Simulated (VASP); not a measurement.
# PdPtSe2 (P3m1) in VASP: notebook

PdPtSe2 is run at these levels: PBE; tasks: single point, relaxation of cell and atoms.

Everything below comes from runs of VASP 6.6.1. Logs are shortened: lines on timing, memory, paths and dates and some standing lists are left out, and cuts for length are marked.

## Step 1: The cell of the first run

The structure is trigonal, space group P3m1 (No. 156). Conventional cell: a = 3.768 Å, b = 3.768 Å, c = 7.274 Å, α = 90.00°, β = 90.00°, γ = 120.00°. Pd (site symmetry 3m) has 4 Se at 2.46 to 2.92 Å and 3 Pt at 2.80 Å within 3.3 Å. Pt (site symmetry 3m) has 4 Se at 2.46 to 2.93 Å and 3 Pd at 2.80 Å within 3.2 Å. Se (site symmetry 3m) has 3 Pt at 2.46 Å and 1 Pd at 2.92 Å within 3.2 Å. Se (site symmetry 3m) has 3 Pd at 2.46 Å and 1 Pt at 2.93 Å within 3.3 Å.

The cell was generated, and may not be a known phase.

## Step 2: Single point, PBE

Contents of INCAR:

```
SYSTEM = PdPtSe2
PREC = Accurate
ENCUT = 500
EDIFF = 1E-6
ISMEAR = 0
SIGMA = 0.15
LREAL = .FALSE.
LASPH = .TRUE.
NELM = 120
ALGO = Normal
ISIF = 2
LWAVE = .FALSE.
LCHARG = .FALSE.
GGA = PE
NBANDS = 24
GGA_COMPAT = .FALSE.
```

Contents of KPOINTS:

```
regular mesh
0
G
  5 5 2
  0 0 0
```

Contents of POSCAR:

```
PdPtSe2
1.0
    3.7677176818      0.0000000000      0.0000000000
   -1.8838588409      3.2629392267      0.0000000000
    0.0000000000      0.0000000000      7.2738998926
Pd Pt Se
1 1 2
Direct
    0.6666666667      0.3333333333      0.3140295363
    0.0000000000      0.0000000000      0.5573648209
    0.6666666667      0.3333333333      0.7155032564
    0.0000000000      0.0000000000      0.1549653664
```

Potentials or basis: VASP PAW PBE potentials, release 64 (Pd, Pt, Se).

Run with:

```
> cat potpaw_PBE.64/Pd/POTCAR potpaw_PBE.64/Pt/POTCAR potpaw_PBE.64/Se/POTCAR > POTCAR
> mpirun -np 1 vasp_std > vasp.out
```

OUTCAR:

```text
SYSTEM = PdPtSe2
   PREC = Accurate
   ENCUT = 500
   EDIFF = 1E-6
   ISMEAR = 0
   LREAL = .FALSE.
   LASPH = .TRUE.
   NELM = 120
   ISIF = 2
   GGA = PE

 ion  position               nearest neighbor table
   1  0.667  0.333  0.314-   4 2.46   4 2.46   4 2.46   2 2.80   2 2.80   2 2.80   3 2.92
   2  0.000  0.000  0.557-   3 2.46   3 2.46   3 2.46   1 2.80   1 2.80   1 2.80   4 2.93
   3  0.667  0.333  0.716-   2 2.46   2 2.46   2 2.46   1 2.92
   4  0.000  0.000  0.155-   1 2.46   1 2.46   1 2.46   2 2.93

  LATTYP: Found a hexagonal cell.
 ALAT       =     3.7677176818
 C/A-ratio  =     1.9305851730

  Lattice vectors:

 A1 = (   3.7677176818,   0.0000000000,   0.0000000000)
 A2 = (  -1.8838588409,   3.2629392267,   0.0000000000)
 A3 = (   0.0000000000,   0.0000000000,   7.2738998926)

Analysis of symmetry for initial positions (statically):
=====================================================================
 Subroutine PRICEL returns:
 Original cell was already a primitive cell.

 Routine SETGRP: Setting up the symmetry group for a
 hexagonal supercell.

 Subroutine GETGRP returns: Found  6 space group operations
 (whereof  6 operations were pure point group operations)
 out of a pool of 24 trial point group operations.

The static configuration has the point symmetry C_3v.

Analysis of symmetry for dynamics (positions and initial velocities):
=====================================================================
 Subroutine PRICEL returns:
 Original cell was already a primitive cell.

 Routine SETGRP: Setting up the symmetry group for a
 hexagonal supercell.

 Subroutine GETGRP returns: Found  6 space group operations
 (whereof  6 operations were pure point group operations)
 out of a pool of 24 trial point group operations.

The dynamic configuration has the point symmetry C_3v.

 Subroutine INISYM returns: Found  6 space group operations
 (whereof  6 operations are pure point group operations),
 and found     1 'primitive' translations

----------------------------------------------------------------------------------------

                                     Primitive cell

  volume of cell :      89.4241

  direct lattice vectors                    reciprocal lattice vectors
     3.767717682  0.000000000  0.000000000     0.265412667  0.153236075  0.000000000
    -1.883858841  3.262939227  0.000000000     0.000000000  0.306472150  0.000000000
     0.000000000  0.000000000  7.273899893     0.000000000  0.000000000  0.137477834

  length of vectors
     3.767717682  3.767717682  7.273899893     0.306472150  0.306472150  0.137477834

  position of ions in fractional coordinates (direct lattice)
     0.666666667  0.333333333  0.314029536
     0.000000000  0.000000000  0.557364821
     0.666666667  0.333333333  0.715503256
     0.000000000  0.000000000  0.154965366

  ion indices of the primitive-cell ions
   primitive index   ion index
                 1           1
                 2           2
                 3           3
                 4           4

----------------------------------------------------------------------------------------

 KPOINTS: regular mesh

Automatic generation of k-mesh.
 Grid dimensions read from file:
 generate k-points for:    5    5    2

 Generating k-lattice:

  Cartesian coordinates                     Fractional coordinates (reciprocal lattice)
     0.053082533  0.030647215  0.000000000     0.200000000  0.000000000  0.000000000
     0.000000000  0.061294430  0.000000000     0.000000000  0.200000000  0.000000000
     0.000000000  0.000000000  0.068738917     0.000000000  0.000000000  0.500000000

  Length of vectors
     0.061294430  0.061294430  0.068738917

  Shift w.r.t. Gamma in fractional coordinates (k-lattice)
     0.000000000  0.000000000  0.000000000

 Subroutine IBZKPT returns following result:
 ===========================================

 Found     10 irreducible k-points:

 Following reciprocal coordinates:
            Coordinates               Weight
  0.000000  0.000000  0.000000      1.000000
  0.200000  0.000000  0.000000      6.000000
  0.400000  0.000000  0.000000      6.000000
  0.200000  0.200000  0.000000      6.000000
  0.400000  0.200000  0.000000      6.000000
  0.000000  0.000000  0.500000      1.000000
  0.200000  0.000000  0.500000      6.000000
  0.400000  0.000000  0.500000      6.000000
  0.200000  0.200000  0.500000      6.000000
  0.400000  0.200000  0.500000      6.000000
   k-points           NKPTS =     10   k-points in BZ     NKDIM =     10   number of bands    NBANDS=     24
   number of dos      NEDOS =    301   number of ions     NIONS =      4
   total plane-waves  NPLWV =  42336
   dimension x,y,z NGX =    28 NGY =   28 NGZ =   54
   dimension x,y,z NGXF=    56 NGYF=   56 NGZF=  108
   ions per type =               1   1   2
   NGX,Y,Z   is equivalent  to a cutoff of  12.35, 12.35, 12.34 a.u.
   NGXF,Y,Z  is equivalent  to a cutoff of  24.71, 24.71, 24.68 a.u.
 SYSTEM =  PdPtSe2
   PREC   = accura    normal or accurate (medium, high low for compatibility)
   ISTART =      0    job   : 0-new  1-cont  2-samecut
   ICHARG =      2    charge: 1-file 2-atom 10-const
   ISPIN  =      1    spin polarized calculation?
   LNONCOLLINEAR =      F non collinear calculations
   LSORBIT =      F    spin-orbit coupling
   LASPH  =      T    aspherical Exc in radial PAW
   ENCUT  =  500.0 eV  36.75 Ry    6.06 a.u.   6.87  6.87 13.26*2*pi/ulx,y,z
   NELM   =    120;   NELMIN=  2; NELMDL= -5     # of ELM steps
   EDIFF  = 0.1E-05   stopping-criterion for ELM
   LREAL  =      F    real-space projection
   EDIFFG = 0.1E-04   stopping-criterion for IOM
   NSW    =      0    number of steps for IOM
   IBRION =     -1    ionic relax: 0-MD 1-quasi-New 2-CG
   NFREE  =      0    steps in history (QN), initial steepest desc. (CG)
   ISIF   =      2    stress and relaxation
   ISYM   =      2    0-nonsym 1-usesym 2-fastsym
   POTIM  = 0.5000    time-step for ionic-motion
   TEBEG  =    0.0;   TEEND  =   0.0 temperature during run
   PSTRESS=    0.0 pullay stress
   NELECT =      32.0000    total number of electrons
   NUPDOWN=      -1.0000    fix difference up-down
   EMIN   =  10.00;   EMAX   =-10.00  energy-range for DOS
   EFERMI =   0.00;   METHOD = LEGACY
   ISMEAR =     0;   SIGMA  =   0.15  broadening in eV -4-tet -1-fermi 0-gaus
   EFERMI_NEDOS =   21; number of points for ismear=-14 and -15
   IALGO  =     38    algorithm
   IMIX   =      4    mixing-type and parameters
     AMIX     =   0.40;   BMIX     =  1.00
     AMIX_MAG =   1.60;   BMIX_MAG =  1.00
  volume/ion in A,a.u.               =      22.36       150.87
  Fermi-wavevector in a.u.,A,eV,Ry     =   1.162269  2.196370 18.379687  1.350869
  Thomas-Fermi vector in A             =   2.298832
   LORBIT       =      0    0 simple, 1 ext, 2 COOP (PROOUT), +10 PAW based schemes
   GGA     = PE    functional components
   LHFCALC =     F    Hartree Fock is set to
   AEXX    =    0.0000 exact exchange contribution
   IVDW    =     0    specifies the selected vdW correction
   LEPSILON=     F    determine dielectric tensor
   LRPA    =     F    only Hartree local field effects (RPA)
 non-spin polarized calculation
 Gauss-broadening in eV      SIGMA  =   0.15
  energy-cutoff  :      500.00
  volume of cell :       89.42
 maximum number of plane-waves:      2288
 NGX is ok and might be reduce to    28
   NGX = 13   NGY = 13   NGZ = 27

 number of electron      31.9999994 magnetization

 Free energy of the ion-electron system (eV)
  ---------------------------------------------------
  ext. energy  EPLUGINS =         0.00000000
  ---------------------------------------------------
  free energy    TOTEN  =       -18.74228484 eV

  energy without entropy =      -18.71372983  energy(sigma->0) =      -18.72800734

 E-fermi :   4.9644     XC(G=0): -10.1250

 val. band max:        4.8658732867   @ k =   0.2000   0.2000   0.5000
 cond. band min:       5.0367836472   @ k =   0.2000   0.0000   0.0000
 fundamental gap:      0.1709103606
 Fermi energy:         4.9644282379

 k-point     1 :       0.0000    0.0000    0.0000
  band No.  band energies     occupation
      1      -9.3293      2.00000
      2      -8.5130      2.00000
      3      -0.9260      2.00000
      4      -0.2124      2.00000
      5      -0.2124      2.00000
      6      -0.0444      2.00000
[... 16 lines left out ...]
     23      13.3309      0.00000
     24      14.1364      0.00000

 k-point     2 :       0.2000    0.0000    0.0000
  band No.  band energies     occupation
      1      -9.0860      2.00000
      2      -8.3436      2.00000
      3      -0.8166      2.00000
      4      -0.3149      2.00000
      5      -0.0160      2.00000
      6       0.0915      2.00000
[... 16 lines left out ...]
     23      13.1749      0.00000
     24      13.3713      0.00000

 k-point     3 :       0.4000    0.0000    0.0000
  band No.  band energies     occupation
      1      -8.6474      2.00000
      2      -8.0529      2.00000
      3      -1.1414      2.00000
      4      -0.1450      2.00000
      5       0.2736      2.00000
      6       0.2836      2.00000
[... 16 lines left out ...]
     23      12.9451      0.00000
     24      13.3117      0.00000
[... 136 lines left out ...]
 k-point     9 :       0.2000    0.2000    0.5000
  band No.  band energies     occupation
      1      -8.7087      2.00000
      2      -8.1432      2.00000
      3      -0.9717      2.00000
      4      -0.5313      2.00000
      5       0.1217      2.00000
      6       0.4699      2.00000
[... 16 lines left out ...]
     23      13.2149      0.00000
     24      13.2842      0.00000

 k-point    10 :       0.4000    0.2000    0.5000
  band No.  band energies     occupation
      1      -8.4993      2.00000
      2      -7.9611      2.00000
      3      -1.0038      2.00000
      4      -0.1951      2.00000
      5      -0.0772      2.00000
      6       0.2690      2.00000
[... 16 lines left out ...]
     23      12.7259      0.00000
     24      13.0113      0.00000

------------------------ aborting loop because EDIFF is reached ----------------------------------------

  FORCE on cell =-STRESS in cart. coord.  units (eV):
  Direction    XX          YY          ZZ          XY          YZ          ZX
  --------------------------------------------------------------------------------------
  -------------------------------------------------------------------------------------
  Total        0.0031899      0.0031899     -0.0283848      0.0000000      0.0000000      0.0000000
  in kB        0.0571527      0.0571527     -0.5085594      0.0000000      0.0000000      0.0000000
  external PRESSURE =      -0.1314180 kB  Pullay stress =       0.0000000 kB

 VOLUME and BASIS-vectors are now :
 -----------------------------------------------------------------------------
  energy-cutoff  :      500.00
  volume of cell :       89.42
      direct lattice vectors                 reciprocal lattice vectors
     3.767717682  0.000000000  0.000000000     0.265412667  0.153236075  0.000000000
    -1.883858841  3.262939227  0.000000000     0.000000000  0.306472150  0.000000000
     0.000000000  0.000000000  7.273899893     0.000000000  0.000000000  0.137477834

 POSITION                                       TOTAL-FORCE (eV/Angst)
 -----------------------------------------------------------------------------------
      1.88386      1.08765      2.28422        -0.000000     -0.000000      0.010089
      0.00000      0.00000      4.05422         0.000000     -0.000000     -0.017741
      1.88386      1.08765      5.20450         0.000000      0.000000      0.005347
      0.00000      0.00000      1.12720        -0.000000      0.000000      0.002305
 -----------------------------------------------------------------------------------
    total drift:                                0.000000     -0.000000     -0.000024

  FREE ENERGIE OF THE ION-ELECTRON SYSTEM (eV)
  ---------------------------------------------------
  free  energy   TOTEN  =       -18.7422848396 eV

  energy  without entropy=      -18.7137298318  energy(sigma->0) =      -18.72800734
```

Run time: 55 s. Hardware: 1 thread of Intel Xeon 8259CL, shared host; peak memory 0.21 GiB.

Results:

```
Free energy            : -18.7423 eV
Pressure               : 0.0 GPa
Largest force          : 0.018 eV/Å
Band gap on the k mesh : zero (bands 16 and 17 overlap by 1.78 eV)
```

Forces on the atoms (eV/Å):
```
Pd   0.000  0.000  0.010
Pt   0.000  0.000 -0.018
Se   0.000  0.000  0.005
Se   0.000  0.000  0.002
```

Caveat: the k points lie up to 0.43 Å⁻¹ apart, too coarse for converged energies and pressures of a metal; spin-orbit coupling is left out, which moves the levels of the heavy elements; this functional lacks dispersion, which binds layers or chains, so the pressure and a relaxed spacing across them are unreliable.

(Part 1 of 2 ends here.)

The gap in the log of VASP goes by the Fermi energy; the results here count the filled bands.